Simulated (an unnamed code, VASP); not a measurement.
# GaN: VASP beside the unnamed code

```
CELL_PARAMETERS angstrom
0.00000 2.07118 2.13524
2.07118 0.00000 2.13524
2.07118 2.07118 0.00000
ATOMIC_POSITIONS crystal
Ga 0.00000 0.00000 0.00000
N 0.50000 0.50000 0.50000
```

Change from the starting cell: strain -0.030 along x and y, +0.000 along z, atoms carried along.

Alike in both runs: task single point; functional LDA; k mesh 14 × 14 × 14; occupations gaussian, width 0.03 eV; no spin polarisation.

```csv
,VASP,unnamed code
version,VASP 6.6.1,unnamed code
potentials or method,"VASP PAW LDA potentials, release 64 (Ga_d, N_h)","scalar-relativistic, plane waves, PAW"
plane-wave cutoff (eV),1330,420
valence electrons in the cell,18,18
```

```csv
,VASP,unnamed code,unnamed code less VASP
gap on the k mesh at the Fermi level (eV),0.46,0.44,-0.020
least direct gap on the mesh (eV),3.05,3.02,-0.034
pressure (GPa),1.0,-0.3,-1.31
"traceless stress, the component that is largest in VASP (GPa)",-4.20,-4.00,+0.202
```

LDA's correlation is that of Perdew and Zunger in VASP and of Perdew and Wang (1992) in the unnamed code.
